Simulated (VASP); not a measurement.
Wanted: the native input for a VASP 6.6.1 run.

- Task: relaxation of cell and atoms
- Functional: PBE
- Potentials or basis: VASP PAW PBE potentials, release 64 (Sc_sv, Al, N)
- Cutoff: 600 eV
- k mesh: 6 × 6 × 2
- Occupations: gaussian, width 0.2 eV
- Spin: no spin polarisation
- Dipole correction: no
- Further INCAR settings: ALGO = Normal; EDIFF = 1e-07; IBRION = 2; EDIFFG = -0.08; NSW = 36; ISIF = 3

The structure of Sc2AlN2 lies in POSCAR:

```
Sc2AlN2
1.0
    3.2000000000      0.0000000000      0.0000000000
   -1.6000000000      2.7712812900      0.0000000000
    0.0000000000      0.0000000000      7.8400000000
Sc Al N
2 1 2
Direct
    0.6666666700      0.3333333300      0.3000000000
    0.3333333300      0.6666666700      0.7000000000
    0.0000000000      0.0000000000      0.0000000000
    0.6666666700      0.3333333300      0.8500000000
    0.3333333300      0.6666666700      0.1500000000
```

One way to write it, as run:

INCAR

```
SYSTEM = Sc2AlN2
PREC = Accurate
ENCUT = 600
EDIFF = 1E-7
ISMEAR = 0
SIGMA = 0.2
LREAL = .False.
LASPH = .True.
NELM = 120
ALGO = Normal
ISIF = 3
LWAVE = .False.
LCHARG = .False.
GGA = PE
IBRION = 2
NSW = 36
EDIFFG = -0.08
GGA_COMPAT = .False.
NELMIN = 4
```

KPOINTS

```
regular mesh
0
Gamma
  6 6 2
  0 0 0
```

Potentials or basis: VASP PAW PBE potentials, release 64 (Sc_sv, Al, N).

Launch:

```bash
$ cat potpaw_PBE.64/Sc_sv/POTCAR potpaw_PBE.64/Al/POTCAR potpaw_PBE.64/N/POTCAR > POTCAR
$ mpirun -np 1 vasp_std > vasp.out
```

Results of the run:

```yaml
Relaxed_volume: 12.82 Å³/atom
Relaxed_cell: a = 3.102 Å, b = 3.102 Å, c = 7.694 Å, α = 90.00°, β = 90.00°, γ = 120.00°
Space_group_after_relaxing_to_0.1_Å: P-3m1 (No. 164)
Energy_gained_by_relaxing: 63.8 meV/atom
Ionic_steps: 7
Pressure_after_relaxing: -0.6 GPa
Largest_force_after_relaxing: 0.039 eV/Å
Band_gap_on_the_k_mesh: zero (an odd number of electrons rules out a gap without spin polarisation)
```

Caveat: the k points lie up to 0.41 Å⁻¹ apart in the final cell, too coarse for converged energies and pressures of a metal; the relaxation stopped at a loose force limit of 0.08 eV/Å, so its end isn't a converged minimum.

Run time: 3.4 min on 1 thread of Intel(R) Xeon(R) Processor (Emerald Rapids), with other jobs on the host, peak memory 0.24 GiB.
